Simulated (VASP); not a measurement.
# Al in VASP: single point with r2SCAN

Aim: the single point of Al with r2SCAN.

Program: VASP 6.6.1. These are calculated values, not measurements. Logs are shortened: lines on timing, memory, paths and dates and some standing lists are left out, and cuts for length are marked.

### Step 1. The cell of the first run

The cell holds a slab with vacuum, 1 atom: a = 2.824 Å, b = 2.824 Å, c = 16.000 Å, α = 90.00°, β = 90.00°, γ = 120.00°.

### Step 2. Single point, r2SCAN

POSCAR reads:

```
Al
1.0
    2.8237643225      0.0000000000      0.0000000000
   -1.4118821612      2.4454516376      0.0000000000
    0.0000000000      0.0000000000     16.0000000000
Al
1
Direct
    0.0000000000      0.0000000000      0.5000000000
```

INCAR.step1 reads:

```
SYSTEM = Al
  PREC = Accurate
  ENCUT = 440
  ISMEAR = 0
  SIGMA = 0.05
  LREAL = .FALSE.
  LASPH = .TRUE.
  NELM = 120
  LDIPOL = .TRUE.
  IDIPOL = 3
  DIPOL = 0.5 0.5 0.500
  NBANDS = 8
  GGA = PE
  ALGO = Normal
  EDIFF = 1E-5
  LWAVE = .TRUE.
  LCHARG = .FALSE.
  GGA_COMPAT = .FALSE.
  NELMDL = -8
```

INCAR.step2 reads:

```
SYSTEM = Al
  PREC = Accurate
  ENCUT = 440
  EDIFF = 1E-6
  ISMEAR = 0
  SIGMA = 0.05
  LREAL = .FALSE.
  LASPH = .TRUE.
  NELM = 120
  ALGO = Normal
  ISIF = 2
  LWAVE = .FALSE.
  LCHARG = .FALSE.
  LDIPOL = .TRUE.
  IDIPOL = 3
  DIPOL = 0.5 0.5 0.500
  METAGGA = R2SCAN
  LMIXTAU = .TRUE.
  NBANDS = 8
  ISTART = 1
  GGA_COMPAT = .FALSE.
```

KPOINTS reads:

```
Automatic mesh
0
G
  17 17 1
  0 0 0
```

Potentials or basis: VASP PAW PBE potentials, release 64 (Al).

Launch:

```bash
$ cat potpaw_PBE.64/Al/POTCAR > POTCAR
$ cp INCAR.step1 INCAR
$ mpirun -np 1 vasp_std > vasp.out
$ cp INCAR.step2 INCAR
$ mpirun -np 1 vasp_std > vasp.out
```

OUTCAR:

```text
SYSTEM = Al
   PREC = Accurate
   ENCUT = 440
   EDIFF = 1E-6
   ISMEAR = 0
   LREAL = .FALSE.
   LASPH = .TRUE.
   NELM = 120
   ISIF = 2
   METAGGA = R2SCAN
   ISTART = 1

 ion  position               nearest neighbor table
   1  0.000  0.000  0.500-

  LATTYP: Found a hexagonal cell.
 ALAT       =     2.8237643225
 C/A-ratio  =     5.6661952531

  Lattice vectors:

 A1 = (   2.8237643225,   0.0000000000,   0.0000000000)
 A2 = (  -1.4118821612,   2.4454516376,   0.0000000000)
 A3 = (   0.0000000000,   0.0000000000,  16.0000000000)

Analysis of symmetry for initial positions (statically):
=====================================================================
 Subroutine PRICEL returns:
 Original cell was already a primitive cell.

 Routine SETGRP: Setting up the symmetry group for a
 hexagonal supercell.

 Subroutine GETGRP returns: Found 24 space group operations
 (whereof 24 operations were pure point group operations)
 out of a pool of 24 trial point group operations.

The static configuration has the point symmetry D_6h.

Analysis of symmetry for dynamics (positions and initial velocities):
=====================================================================
 Subroutine PRICEL returns:
 Original cell was already a primitive cell.

 Routine SETGRP: Setting up the symmetry group for a
 hexagonal supercell.

 Subroutine GETGRP returns: Found 24 space group operations
 (whereof 24 operations were pure point group operations)
 out of a pool of 24 trial point group operations.

The dynamic configuration has the point symmetry D_6h.

 Subroutine INISYM returns: Found 24 space group operations
 (whereof 24 operations are pure point group operations),
 and found     1 'primitive' translations

----------------------------------------------------------------------------------------

                                     Primitive cell

  volume of cell :     110.4861

  direct lattice vectors                    reciprocal lattice vectors
     2.823764323  0.000000000  0.000000000     0.354137203  0.204461210  0.000000000
    -1.411882161  2.445451638  0.000000000     0.000000000  0.408922419  0.000000000
     0.000000000  0.000000000 16.000000000     0.000000000  0.000000000  0.062500000

  length of vectors
     2.823764323  2.823764322 16.000000000     0.408922419  0.408922419  0.062500000

  position of ions in fractional coordinates (direct lattice)
     0.000000000  0.000000000  0.500000000
[... 83 lines left out ...]
   ISYM   =      2    0-nonsym 1-usesym 2-fastsym
   POTIM  = 0.5000    time-step for ionic-motion
   TEBEG  =    0.0;   TEEND  =   0.0 temperature during run
   PSTRESS=    0.0 pullay stress
   NELECT =       3.0000    total number of electrons
   NUPDOWN=      -1.0000    fix difference up-down
   EMIN   =  10.00;   EMAX   =-10.00  energy-range for DOS
   EFERMI =   0.00;   METHOD = LEGACY
   ISMEAR =     0;   SIGMA  =   0.05  broadening in eV -4-tet -1-fermi 0-gaus
   EFERMI_NEDOS =   21; number of points for ismear=-14 and -15
   IALGO  =     38    algorithm
   IMIX   =      4    mixing-type and parameters
     AMIX     =   0.40;   BMIX     =  1.00
     AMIX_MAG =   1.60;   BMIX_MAG =  1.00
  volume/ion in A,a.u.               =     110.49       745.60
  Fermi-wavevector in a.u.,A,eV,Ry     =   0.492054  0.929847  3.294203  0.242117
  Thomas-Fermi vector in A             =   1.495754
   LORBIT       =      0    0 simple, 1 ext, 2 COOP (PROOUT), +10 PAW based schemes
   METAGGA = R2SCAN    functional components
   LHFCALC =     F    Hartree Fock is set to
   AEXX    =    0.0000 exact exchange contribution
   IVDW    =     0    specifies the selected vdW correction
   LEPSILON=     F    determine dielectric tensor
   LRPA    =     F    only Hartree local field effects (RPA)
 non-spin polarized calculation
 Gauss-broadening in eV      SIGMA  =   0.05
  energy-cutoff  :      440.00
  volume of cell :      110.49
 maximum number of plane-waves:      2341
 NGX is ok and might be reduce to    20

 number of electron       3.0000000 magnetization

 dipolmoment           0.000000      0.000000     -0.000000 electrons x Angstroem

 Free energy of the ion-electron system (eV)
  ---------------------------------------------------
  ext. energy  EPLUGINS =         0.00000000
  ---------------------------------------------------
  free energy    TOTEN  =        -5.87708306 eV

  energy without entropy =       -5.87476841  energy(sigma->0) =       -5.87592574

 E-fermi :  -2.5197     XC(G=0):  -2.7110

 val. band max:       -2.5230174109   @ k =   0.3529   0.1765   0.0000
 cond. band min:      -2.5126891088   @ k =   0.2353   0.0588   0.0000
 fundamental gap:      0.0103283021
 Fermi energy:        -2.5197201783

 k-point     1 :       0.0000    0.0000    0.0000
  band No.  band energies     occupation
      1     -11.1279      2.00000
      2      -4.3706      2.00000
      3       0.7577      0.00000
      4       2.1431      0.00000
      5       2.3363      0.00000
      6       4.5431      0.00000
      7       4.6083      0.00000
      8       8.2462      0.00000
[... 243 lines left out ...]
 k-point    24 :       0.1765    0.1765    0.0000
  band No.  band energies     occupation
      1      -8.6960      2.00000
      2      -1.9839      0.00000
      3       2.5510      0.00000
      4       2.6676      0.00000
      5       3.9795      0.00000
      6       4.4989      0.00000
      7       4.8635      0.00000
      8       6.9555      0.00000

 [... further k-points ...]

------------------------ aborting loop because EDIFF is reached ----------------------------------------

 vacuum level on the upper side and lower side of the slab       (xc-potential included)        -0.051        -0.051

  FORCE on cell =-STRESS in cart. coord.  units (eV):
  Direction    XX          YY          ZZ          XY          YZ          ZX
  --------------------------------------------------------------------------------------
  -------------------------------------------------------------------------------------
  Total       -1.5632129     -1.5632129      0.0001485     -0.0000000      0.0000000      0.0000000
  in kB      -22.6684182    -22.6684182      0.0021531     -0.0000000      0.0000000      0.0000000
  external PRESSURE =     -15.1115611 kB  Pullay stress =       0.0000000 kB

 VOLUME and BASIS-vectors are now :
 -----------------------------------------------------------------------------
  energy-cutoff  :      440.00
  volume of cell :      110.49
      direct lattice vectors                 reciprocal lattice vectors
     2.823764323  0.000000000  0.000000000     0.354137203  0.204461210  0.000000000
    -1.411882161  2.445451638  0.000000000     0.000000000  0.408922419  0.000000000
     0.000000000  0.000000000 16.000000000     0.000000000  0.000000000  0.062500000

 POSITION                                       TOTAL-FORCE (eV/Angst)
 -----------------------------------------------------------------------------------
      0.00000      0.00000      8.00000         0.000000      0.000000      0.000000
 -----------------------------------------------------------------------------------
    total drift:                               -0.000000      0.000000      0.000000

  FREE ENERGIE OF THE ION-ELECTRON SYSTEM (eV)
  ---------------------------------------------------
  free  energy   TOTEN  =        -5.8770830625 eV

  energy  without entropy=       -5.8747684121  energy(sigma->0) =       -5.87592574

 vacuum level on the upper side and lower side of the slab         1.919         1.919
```

OUTCAR.step1:

```text
SYSTEM = Al
   PREC = Accurate
   ENCUT = 440
   ISMEAR = 0
   LREAL = .FALSE.
   LASPH = .TRUE.
   NELM = 120
   GGA = PE
[... 487 lines left out ...]
      0.00000      0.00000      8.00000         0.000000      0.000000      0.000000
 -----------------------------------------------------------------------------------
    total drift:                               -0.000000      0.000000     -0.000000

  FREE ENERGIE OF THE ION-ELECTRON SYSTEM (eV)
  ---------------------------------------------------
  free  energy   TOTEN  =        -2.9829364827 eV

  energy  without entropy=       -2.9818646865  energy(sigma->0) =       -2.98240058

 vacuum level on the upper side and lower side of the slab         1.828         1.828
```

OSZICAR.step1:

```text
N       E                     dE             d eps       ncg     rms          rms(c)
DAV:   1     0.217792756645E+01    0.21779E+01   -0.83016E+02   528   0.175E+02
DAV:   2    -0.304225808187E+01   -0.52202E+01   -0.48241E+01   712   0.236E+01
DAV:   3    -0.310305614523E+01   -0.60798E-01   -0.60785E-01   808   0.364E+00
DAV:   4    -0.310418956299E+01   -0.11334E-02   -0.11334E-02   752   0.436E-01
DAV:   5    -0.310421553463E+01   -0.25972E-04   -0.25972E-04   800   0.489E-02
DAV:   6    -0.310421586494E+01   -0.33031E-06   -0.33038E-06   752   0.637E-03
DAV:   7    -0.310421587184E+01   -0.69024E-08   -0.69881E-08   816   0.870E-04
DAV:   8    -0.310421587361E+01   -0.17661E-08   -0.12917E-08   464   0.260E-04    0.142E+00
DAV:   9    -0.302777551154E+01    0.76440E-01   -0.41856E-02   576   0.538E-01    0.821E-01
DAV:  10    -0.298386040751E+01    0.43915E-01   -0.88621E-02   704   0.804E-01    0.122E-01
DAV:  11    -0.298369104121E+01    0.16937E-03   -0.18955E-03   696   0.201E-01    0.811E-02
DAV:  12    -0.298202284381E+01    0.16682E-02   -0.11317E-03   704   0.110E-01    0.398E-02
DAV:  13    -0.298239299578E+01   -0.37015E-03   -0.73801E-05   584   0.292E-02    0.192E-02
DAV:  14    -0.298258541363E+01   -0.19242E-03   -0.31067E-04   552   0.458E-02    0.864E-03
DAV:  15    -0.298266167758E+01   -0.76264E-04   -0.90282E-05   608   0.210E-02    0.662E-03
DAV:  16    -0.298272465535E+01   -0.62978E-04   -0.60165E-06   656   0.588E-03    0.368E-03
DAV:  17    -0.298289617223E+01   -0.17152E-03   -0.43154E-05   680   0.110E-02    0.362E-03
DAV:  18    -0.298292898187E+01   -0.32810E-04   -0.48646E-06   560   0.390E-03    0.865E-04
DAV:  19    -0.298293648273E+01   -0.75009E-05   -0.80361E-07   576   0.119E-03
   1 F= -.29829365E+01 E0= -.29824006E+01  d E =-.107180E-02
```

Wall time 89 s (1 thread of Intel Xeon 8481C, shared host); peak memory 0.21 GiB.

What came out:

```yaml
Free_energy: -5.8771 eV
Band_gap_on_the_k_mesh: zero (an odd number of electrons rules out a gap without spin polarisation)
```

Levels at points of the mesh, in eV from the Fermi level:
| k point | band 1 | band 2 | band 3 | band 4 | band 5 | band 6 | band 7 |
| --- | --- | --- | --- | --- | --- | --- | --- |
| (0.00, 0.00, 0.00) | -8.61 | -1.85 | 3.28 | 4.66 | 4.86 | 7.06 | 7.13 |

Caveat: the PAW data sets were made with another functional, which shifts forces and pressure a little.
